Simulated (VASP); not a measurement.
# AlB2Sb3 (Cmc2_1) in VASP: single point with PBE

Aim: the single point of AlB2Sb3 with PBE.

All numbers are computed with VASP 6.6.1; they aren't measurements. Logs are shortened: lines on timing, memory, paths and dates and some standing lists are left out, and cuts for length are marked.

## Step 1: The cell of the first run

It takes space group Cmc2_1 (No. 36, orthorhombic). The conventional cell has a = 11.839 Å, b = 6.828 Å, c = 6.454 Å, α = 90.00°, β = 90.00°, γ = 90.00°. Within 3.5 Å of Al (site symmetry m) lie 4 Sb at 2.66 to 2.67 Å. B (site symmetry 1) has 4 Sb at 2.30 to 2.33 Å within 3.0 Å. Within 3.0 Å of Sb (site symmetry 1) lie 3 B at 2.30 to 2.33 Å and 1 Al at 2.67 Å. Sb (site symmetry m) has 2 B at 2.31 Å and 2 Al at 2.66 to 2.67 Å within 3.1 Å.

## Step 2: Single point, PBE

File INCAR:

```
SYSTEM = AlB2Sb3
ALGO = Normal
EDIFF = 1E-6
ENCUT = 500
GGA = PE
GGA_COMPAT = .FALSE.
ISIF = 2
ISMEAR = 0
LASPH = .TRUE.
LCHARG = .FALSE.
LREAL = .FALSE.
LWAVE = .FALSE.
NBANDS = 36
NELM = 120
PREC = Accurate
SIGMA = 0.1
```

File KPOINTS:

```
k-points
0
G
  2 2 2
  0 0 0
```

File POSCAR:

```
AlB2Sb3
1.0
    0.0000000000      0.0000000000     -6.4537428017
    0.0000000000      6.8279185971      0.0000000000
    5.9194994376     -3.4139592986      0.0000000000
Al B Sb
2 4 6
Direct
    0.4995416733      0.8340052512      0.0000000000
    0.9995416733      0.1659947488      0.0000000000
    0.4991696650      0.5186821765      0.3455938906
    0.4991696650      0.1730882859      0.6544061094
    0.9991696650      0.4813178235      0.6544061094
    0.9991696650      0.8269117141      0.3455938906
    0.3596968204      0.4696917563      0.6286775821
    0.3596968204      0.8410141742      0.3713224179
    0.4077253559      0.2151687384      0.0000000000
    0.8596968204      0.5303082437      0.3713224179
    0.8596968204      0.1589858258      0.6286775821
    0.9077253559      0.7848312616      0.0000000000
```

Potentials or basis: VASP PAW PBE potentials, release 64 (Al, B, Sb).

Run with:

```sh
cat potpaw_PBE.64/Al/POTCAR potpaw_PBE.64/B/POTCAR potpaw_PBE.64/Sb/POTCAR > POTCAR
mpirun -np 1 vasp_std > vasp.out
```

OUTCAR:

```text
SYSTEM = AlB2Sb3
   EDIFF = 1E-6
   ENCUT = 500
   GGA = PE
   ISIF = 2
   ISMEAR = 0
   LASPH = .TRUE.
   LREAL = .FALSE.
   NELM = 120
   PREC = Accurate

 ion  position               nearest neighbor table
   1  0.500  0.834  0.000-  12 2.66   9 2.67   7 2.67   8 2.67
   2  1.000  0.166  0.000-   9 2.66  12 2.67  10 2.67  11 2.67
   3  0.499  0.519  0.346-   8 2.30   7 2.30   9 2.31  10 2.33
   4  0.499  0.173  0.654-   7 2.30   8 2.30   9 2.31  11 2.33
   5  0.999  0.481  0.654-  11 2.30  10 2.30  12 2.31   7 2.33
   6  0.999  0.827  0.346-  10 2.30  11 2.30  12 2.31   8 2.33
   7  0.360  0.470  0.629-   4 2.30   3 2.30   5 2.33   1 2.67   9 3.74   8 3.74   8 3.74   9 3.76
                            12 3.76
   8  0.360  0.841  0.371-   3 2.30   4 2.30   6 2.33   1 2.67   9 3.74   7 3.74   7 3.74   9 3.76
                            12 3.76
   9  0.408  0.215  0.000-   3 2.31   4 2.31   2 2.66   1 2.67   8 3.74   7 3.74   8 3.76   7 3.76
                            10 3.76  11 3.76
  10  0.860  0.530  0.371-   6 2.30   5 2.30   3 2.33   2 2.67  12 3.74  11 3.74  11 3.74  12 3.76
                             9 3.76
  11  0.860  0.159  0.629-   5 2.30   6 2.30   4 2.33   2 2.67  12 3.74  10 3.74  10 3.74  12 3.76
                             9 3.76
  12  0.908  0.785  0.000-   5 2.31   6 2.31   1 2.66   2 2.67  11 3.74  10 3.74  11 3.76  10 3.76
                             7 3.76   8 3.76

  LATTYP: Found a base centered orthorhombic cell.
 ALAT       =     6.8279185971
 B/A-ratio  =     1.7339103721
 C/A-ratio  =     0.9451991423

  Lattice vectors:

 A1 = (  -5.9194994376,   3.4139592986,   0.0000000000)
 A2 = (   5.9194994376,   3.4139592985,   0.0000000000)
 A3 = (   0.0000000000,   0.0000000000,  -6.4537428017)

Analysis of symmetry for initial positions (statically):
=====================================================================
 Subroutine PRICEL returns:
 Original cell was already a primitive cell.

 Routine SETGRP: Setting up the symmetry group for a
 base centered orthorhombic supercell.

 Subroutine GETGRP returns: Found  4 space group operations
 (whereof  2 operations were pure point group operations)
 out of a pool of  8 trial point group operations.

The static configuration has the point symmetry C_1h.
 The point group associated with its full space group is C_2v.

Analysis of symmetry for dynamics (positions and initial velocities):
=====================================================================
 Subroutine PRICEL returns:
 Original cell was already a primitive cell.

 Routine SETGRP: Setting up the symmetry group for a
 base centered orthorhombic supercell.

 Subroutine GETGRP returns: Found  4 space group operations
 (whereof  2 operations were pure point group operations)
 out of a pool of  8 trial point group operations.

The dynamic configuration has the point symmetry C_1h.
 The point group associated with its full space group is C_2v.

 Subroutine INISYM returns: Found  4 space group operations
 (whereof  2 operations are pure point group operations),
 and found     1 'primitive' translations

----------------------------------------------------------------------------------------

                                     Primitive cell

  volume of cell :     260.8465

  direct lattice vectors                    reciprocal lattice vectors
     0.000000000  0.000000000 -6.453742802     0.000000000  0.000000000 -0.154948846
     0.000000000  6.827918597  0.000000000     0.084466601  0.146457516  0.000000000
     5.919499438 -3.413959299  0.000000000     0.168933203  0.000000000  0.000000000

  length of vectors
     6.453742802  6.827918597  6.833417277     0.154948846  0.169069249  0.168933203

  position of ions in fractional coordinates (direct lattice)
     0.499541673  0.834005251  0.000000000
     0.999541673  0.165994749  0.000000000
     0.499169665  0.518682177  0.345593891
     0.499169665  0.173088286  0.654406109
     0.999169665  0.481317823  0.654406109
     0.999169665  0.826911714  0.345593891
     0.359696820  0.469691756  0.628677582
     0.359696820  0.841014174  0.371322418
     0.407725356  0.215168738  0.000000000
     0.859696820  0.530308244  0.371322418
     0.859696820  0.158985826  0.628677582
     0.907725356  0.784831262  0.000000000

  ion indices of the primitive-cell ions
   primitive index   ion index
                 1           1
                 2           2
                 3           3
                 4           4
                 5           5
                 6           6
                 7           7
                 8           8
                 9           9
                10          10
                11          11
                12          12

----------------------------------------------------------------------------------------

 KPOINTS: k-points

Automatic generation of k-mesh.
 Grid dimensions read from file:
 generate k-points for:    2    2    2

 Generating k-lattice:

  Cartesian coordinates                     Fractional coordinates (reciprocal lattice)
     0.000000000  0.000000000 -0.077474423     0.500000000  0.000000000  0.000000000
     0.042233301  0.073228758  0.000000000     0.000000000  0.500000000  0.000000000
     0.084466601  0.000000000  0.000000000     0.000000000  0.000000000  0.500000000

  Length of vectors
     0.077474423  0.084534624  0.084466601

  Shift w.r.t. Gamma in fractional coordinates (k-lattice)
     0.000000000  0.000000000  0.000000000

 Subroutine IBZKPT returns following result:
 ===========================================

 Found      6 irreducible k-points:

 Following reciprocal coordinates:
            Coordinates               Weight
  0.000000  0.000000  0.000000      1.000000
  0.500000  0.000000  0.000000      1.000000
  0.000000  0.500000  0.000000      2.000000
  0.500000  0.500000  0.000000      2.000000
  0.000000  0.000000  0.500000      1.000000
  0.500000  0.000000  0.500000      1.000000
   k-points           NKPTS =      6   k-points in BZ     NKDIM =      6   number of bands    NBANDS=     36
   number of dos      NEDOS =    301   number of ions     NIONS =     12
   total plane-waves  NPLWV = 120000
   dimension x,y,z NGX =    48 NGY =   50 NGZ =   50
   dimension x,y,z NGXF=    96 NGYF=  100 NGZF=  100
   ions per type =               2   4   6
   NGX,Y,Z   is equivalent  to a cutoff of  12.36, 12.17, 12.16 a.u.
   NGXF,Y,Z  is equivalent  to a cutoff of  24.73, 24.35, 24.33 a.u.
 SYSTEM =  AlB2Sb3
   PREC   = accura    normal or accurate (medium, high low for compatibility)
   ISTART =      0    job   : 0-new  1-cont  2-samecut
   ICHARG =      2    charge: 1-file 2-atom 10-const
   ISPIN  =      1    spin polarized calculation?
   LNONCOLLINEAR =      F non collinear calculations
   LSORBIT =      F    spin-orbit coupling
   LASPH  =      T    aspherical Exc in radial PAW
   ENCUT  =  500.0 eV  36.75 Ry    6.06 a.u.  11.77 12.45 12.46*2*pi/ulx,y,z
   NELM   =    120;   NELMIN=  2; NELMDL= -5     # of ELM steps
   EDIFF  = 0.1E-05   stopping-criterion for ELM
   LREAL  =      F    real-space projection
   EDIFFG = 0.1E-04   stopping-criterion for IOM
   NSW    =      0    number of steps for IOM
   IBRION =     -1    ionic relax: 0-MD 1-quasi-New 2-CG
   NFREE  =      0    steps in history (QN), initial steepest desc. (CG)
   ISIF   =      2    stress and relaxation
   ISYM   =      2    0-nonsym 1-usesym 2-fastsym
   POTIM  = 0.5000    time-step for ionic-motion
   TEBEG  =    0.0;   TEEND  =   0.0 temperature during run
   PSTRESS=    0.0 pullay stress
   NELECT =      48.0000    total number of electrons
   NUPDOWN=      -1.0000    fix difference up-down
   EMIN   =  10.00;   EMAX   =-10.00  energy-range for DOS
   EFERMI =   0.00;   METHOD = LEGACY
   ISMEAR =     0;   SIGMA  =   0.10  broadening in eV -4-tet -1-fermi 0-gaus
   EFERMI_NEDOS =   21; number of points for ismear=-14 and -15
   IALGO  =     38    algorithm
   IMIX   =      4    mixing-type and parameters
     AMIX     =   0.40;   BMIX     =  1.00
     AMIX_MAG =   1.60;   BMIX_MAG =  1.00
  volume/ion in A,a.u.               =      21.74       146.69
  Fermi-wavevector in a.u.,A,eV,Ry     =   0.931166  1.759648 11.797195  0.867069
  Thomas-Fermi vector in A             =   2.057630
   LORBIT       =      0    0 simple, 1 ext, 2 COOP (PROOUT), +10 PAW based schemes
   GGA     = PE    functional components
   LHFCALC =     F    Hartree Fock is set to
   AEXX    =    0.0000 exact exchange contribution
   IVDW    =     0    specifies the selected vdW correction
   LEPSILON=     F    determine dielectric tensor
   LRPA    =     F    only Hartree local field effects (RPA)
 non-spin polarized calculation
 Gauss-broadening in eV      SIGMA  =   0.10
  energy-cutoff  :      500.00
  volume of cell :      260.85
 maximum number of plane-waves:      6622
 NGX is ok and might be reduce to    48

 number of electron      48.0000002 magnetization

 Free energy of the ion-electron system (eV)
  ---------------------------------------------------
  ext. energy  EPLUGINS =         0.00000000
  ---------------------------------------------------
  free energy    TOTEN  =       -55.46523924 eV

  energy without entropy =      -55.46523657  energy(sigma->0) =      -55.46523790

 E-fermi :   6.8954     XC(G=0):  -9.4925

 val. band max:        6.6024636404   @ k =   0.0000   0.0000   0.0000
 cond. band min:       7.1891949781   @ k =   0.0000   0.0000   0.5000
 fundamental gap:      0.5867313377
 Fermi energy:         6.8953946836

 k-point     1 :       0.0000    0.0000    0.0000
  band No.  band energies     occupation
      1      -6.1659      2.00000
      2      -4.1141      2.00000
      3      -3.4719      2.00000
      4      -3.4130      2.00000
      5      -3.1122      2.00000
      6      -3.0154      2.00000
[... 28 lines left out ...]
     35      11.2089      0.00000
     36      11.3223      0.00000

 k-point     2 :       0.5000    0.0000    0.0000
  band No.  band energies     occupation
      1      -5.4242      2.00000
      2      -5.4242      2.00000
      3      -3.2718      2.00000
      4      -3.2718      2.00000
      5      -2.9421      2.00000
      6      -2.9421      2.00000
[... 28 lines left out ...]
     35      10.4768      0.00000
     36      10.4770      0.00000

 k-point     3 :       0.0000    0.5000    0.0000
  band No.  band energies     occupation
      1      -5.4405      2.00000
      2      -5.1894      2.00000
      3      -3.9156      2.00000
      4      -3.2533      2.00000
      5      -3.1610      2.00000
      6      -2.9804      2.00000
[... 28 lines left out ...]
     35      10.1714      0.00000
     36      10.4222      0.00000

 k-point     4 :       0.5000    0.5000    0.0000
  band No.  band energies     occupation
      1      -4.7920      2.00000
      2      -4.7920      2.00000
      3      -4.3891      2.00000
      4      -4.3891      2.00000
      5      -3.2709      2.00000
      6      -3.2709      2.00000
[... 28 lines left out ...]
     35      10.2500      0.00000
     36      10.2501      0.00000

 k-point     5 :       0.0000    0.0000    0.5000
  band No.  band energies     occupation
      1      -5.5976      2.00000
      2      -4.8425      2.00000
      3      -4.1858      2.00000
      4      -3.4829      2.00000
      5      -2.9598      2.00000
      6      -2.8397      2.00000
[... 28 lines left out ...]
     35      10.4617      0.00000
     36      10.7059      0.00000

 k-point     6 :       0.5000    0.0000    0.5000
  band No.  band energies     occupation
      1      -4.8544      2.00000
      2      -4.8544      2.00000
      3      -4.2777      2.00000
      4      -4.2777      2.00000
      5      -3.3252      2.00000
      6      -3.3252      2.00000
[... 28 lines left out ...]
     35      10.2045      0.00000
     36      10.2045      0.00000

------------------------ aborting loop because EDIFF is reached ----------------------------------------

  FORCE on cell =-STRESS in cart. coord.  units (eV):
  Direction    XX          YY          ZZ          XY          YZ          ZX
  --------------------------------------------------------------------------------------
  -------------------------------------------------------------------------------------
  Total        0.0349256      0.6174121     -0.0838440     -0.0000000      0.0000000      0.0000000
  in kB        0.2145206      3.7922833     -0.5149889     -0.0000000      0.0000000      0.0000000
  external PRESSURE =       1.1639383 kB  Pullay stress =       0.0000000 kB

 VOLUME and BASIS-vectors are now :
 -----------------------------------------------------------------------------
  energy-cutoff  :      500.00
  volume of cell :      260.85
      direct lattice vectors                 reciprocal lattice vectors
     0.000000000  0.000000000 -6.453742802     0.000000000  0.000000000 -0.154948846
     0.000000000  6.827918597  0.000000000     0.084466601  0.146457516  0.000000000
     5.919499438 -3.413959299  0.000000000     0.168933203  0.000000000  0.000000000

 POSITION                                       TOTAL-FORCE (eV/Angst)
 -----------------------------------------------------------------------------------
      0.00000      5.69452     -3.22391         0.000000      0.024109     -0.019207
      0.00000      1.13340     -6.45078         0.000000     -0.024109     -0.019207
      2.04574      2.36168     -3.22151        -0.045510     -0.013543     -0.026178
      3.87376     -1.05228     -3.22151         0.045510     -0.013543     -0.026178
      3.87376      1.05228     -6.44838         0.045510      0.013543     -0.026178
      2.04574      4.46624     -6.44838        -0.045510      0.013543     -0.026178
      3.72146      1.06074     -2.32139         0.090605      0.094075      0.035191
      2.19804      4.47470     -2.32139        -0.090605      0.094075      0.035191
      0.00000      1.46915     -2.63135         0.000000     -0.101134      0.001183
      2.19804      2.35322     -5.54826        -0.090605     -0.094075      0.035191
      3.72146     -1.06074     -5.54826         0.090605     -0.094075      0.035191
      0.00000      5.35876     -5.85823         0.000000      0.101134      0.001183
 -----------------------------------------------------------------------------------
    total drift:                               -0.000000      0.000000     -0.004078

  FREE ENERGIE OF THE ION-ELECTRON SYSTEM (eV)
  ---------------------------------------------------
  free  energy   TOTEN  =       -55.4652392434 eV

  energy  without entropy=      -55.4652365664  energy(sigma->0) =      -55.46523790
```

It took 2.4 min on 1 thread of Intel Xeon 8481C, shared host; peak memory 0.35 GiB.

What came out:

* Free energy: -55.4652 eV
* Pressure: 0.1 GPa
* Largest force: 0.135 eV/Å
* Band gap on the k mesh: 0.59 eV (least direct gap 0.77 eV)

Forces on the atoms (eV/Å):
```
Al   0.000  0.024 -0.019
Al   0.000 -0.024 -0.019
B   -0.046 -0.014 -0.026
B    0.046 -0.014 -0.026
B    0.046  0.014 -0.026
B   -0.046  0.014 -0.026
Sb   0.091  0.094  0.035
Sb  -0.091  0.094  0.035
Sb   0.000 -0.101  0.001
Sb  -0.091 -0.094  0.035
Sb   0.091 -0.094  0.035
Sb   0.000  0.101  0.001
```

Levels at points of the mesh, in eV from the valence-band top:
| k point | band 20 | band 21 | band 22 | band 23 | band 24 | band 25 | band 26 | band 27 | band 28 | band 29 |
| --- | --- | --- | --- | --- | --- | --- | --- | --- | --- | --- |
| (0.00, 0.00, 0.00) | -1.60 | -1.53 | -0.25 | -0.08 | 0.00 | 0.77 | 1.20 | 1.29 | 1.84 | 2.27 |
| (0.50, 0.00, 0.00) | -1.53 | -0.96 | -0.96 | -0.92 | -0.92 | 1.39 | 1.39 | 1.47 | 1.47 | 2.19 |
| (0.00, 0.50, 0.00) | -1.86 | -1.65 | -1.65 | -1.39 | -1.18 | 0.64 | 2.06 | 2.18 | 2.24 | 2.33 |
| (0.50, 0.50, 0.00) | -2.52 | -2.05 | -2.05 | -1.70 | -1.70 | 0.94 | 0.94 | 1.87 | 1.87 | 2.35 |
| (0.00, 0.00, 0.50) | -2.04 | -1.74 | -1.61 | -1.38 | -1.06 | 0.59 | 1.93 | 2.13 | 2.35 | 2.60 |
| (0.50, 0.00, 0.50) | -2.79 | -1.99 | -1.99 | -1.95 | -1.95 | 1.00 | 1.00 | 1.80 | 1.80 | 2.16 |

Caveat: the k points lie up to 0.53 Å⁻¹ apart; semilocal functionals underestimate gaps, and a narrow one can read as zero; spin-orbit coupling is left out, which moves the levels of the heavy elements.
